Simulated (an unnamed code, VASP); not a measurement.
**Hg in VASP and in the unnamed code**

```
Hg
1.0
     0.00000    2.29860    2.29860
     2.29860    0.00000    2.29860
     2.29860    2.29860    0.00000
Hg
1
Cartesian
  0.0000 0.0000 0.0000
```

Alike in both runs: task single point; functional LDA; k mesh 12 × 12 × 12; occupations gaussian, width 0.05 eV; no spin polarisation.

```csv
,VASP,unnamed code
version,VASP 6.6.1,unnamed code
potentials or method,"VASP PAW LDA potentials, release 64 (Hg)","scalar-relativistic, plane waves, PAW"
plane-wave cutoff (eV),500,420
valence electrons in the cell,12,20
```

The unnamed code gave:

| Property | Result |
| --- | --- |
| gap on the k mesh at the Fermi level (eV) | none |
| pressure (GPa) | -3.3 |

Question: Which values does VASP return?

Answer: gap on the k mesh at the Fermi level (eV): none; pressure (GPa): -3.0.

LDA's correlation is that of Perdew and Zunger in VASP and of Perdew and Wang (1992) in the unnamed code. A gap of «none» marks a metal or a gap that the smearing closes. VASP's potentials hold 12 valence electrons a cell and the unnamed code's 20, so a difference there can come from the potentials and not from the codes.

Neither program's run includes spin-orbit coupling.

How long it took:

|  | VASP | unnamed code |
| --- | --- | --- |
| wall time | not given | 4.5 s |
| run on | 1 core | 1 thread |
| processor | Intel Xeon 8259CL | not recorded |
| launch command | `mpirun -np 1 vasp_std > vasp.out` | `dft run input.yaml --threads 1 --pin off --max-ram 1331MiB --backend cpu --events-out ev --progress --plain --runs-dir out` |

Each time is that of a single run on a host shared with other jobs, which can slow it. A run may also have computed things that aren't shown. The unnamed code was a development build.
